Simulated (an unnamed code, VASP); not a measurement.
## Ga: VASP beside the unnamed code

File INCAR:

```
ALGO = Normal ; EDIFF = 1E-6
ENCUT = 520 ; GGA = PE
ISIF = 2 ; ISMEAR = 0
LASPH = True ; LCHARG = True
LELF = True ; LREAL = False
LVHAR = True ; LWAVE = False
NBANDS = 34 ; NELM = 100
PREC = Accurate ; SIGMA = 0.3
```

The input KPOINTS:

```
k-points
0
Gamma
  8 8 7
```

The input POSCAR:

```
Ga
1.0
    2.3107968683     -3.8729233244      0.0000000000
    2.3107968683      3.8729233244      0.0000000000
    0.0000000000      0.0000000000      4.5463111460
Ga
4
Direct
    0.8442122196      0.1557877804      0.0839449706
    0.6557877804      0.3442122196      0.5839449706
    0.1557877804      0.8442122196      0.9160550294
    0.3442122196      0.6557877804      0.4160550294
```

Input for the unnamed code:

```yaml
crystal:
  lattice:
    - [2.3107968683, -3.8729233244, 0.0]
    - [2.3107968683, 3.8729233244, 0.0]
    - [0.0, 0.0, 4.546311146]
  atoms:
    - { symbol: Ga, position: [0.8442122196, 0.1557877804, 0.0839449706] }
    - { symbol: Ga, position: [0.6557877804, 0.3442122196, 0.5839449706] }
    - { symbol: Ga, position: [0.1557877804, 0.8442122196, 0.9160550294] }
    - { symbol: Ga, position: [0.3442122196, 0.6557877804, 0.4160550294] }
hamiltonian:
  xc: pbe
  pseudopotentials:
    kind: paw
    paw:
      Ga: "pseudopotentials/Ga.paw"
basis:
  ecutwfc: 420
  fft_grid_basis: typed
kpoints:
  mp_grid: { grid: [8, 8, 7], shift: [0, 0, 0] }
magnetization:
  spin_polarized: false
scf:
  occupations: { method: gaussian, width: 0.3 }
  lower_state_search: "off"
output:
  stress: true
```

Alike in both runs: task single point; functional PBE; k mesh 8 × 8 × 7; occupations gaussian, width 0.3 eV; no spin polarisation.

|  | VASP | unnamed code |
| --- | --- | --- |
| version | VASP 6.6.1 | unnamed code |
| potentials or method | VASP PAW PBE potentials, release 64 (Ga_d) | plane waves (420 eV) with PAW, scalar-relativistic |
| plane-wave cutoff (eV) | 520 | 420 |
| valence electrons in the cell | 52 | 52 |

```csv
,VASP,unnamed code,unnamed code less VASP
pressure (GPa),0.1,0.0,-0.15
```

With one functional, cell and mesh, what is left measures potentials, basis and numerics.

Cost of the runs:

- unnamed code: 14 s of wall time on 1 thread of an Intel Xeon Platinum 8259CL (Skylake/Cascade Lake), started by `dft run input.yaml --threads 1 --pin off --max-ram 3584MiB --backend cpu --events-out ev --progress --plain --runs-dir out`.

Each run was timed once on a host shared with other jobs, which can slow it. A run may also have computed things that aren't shown. The unnamed code was a development build.
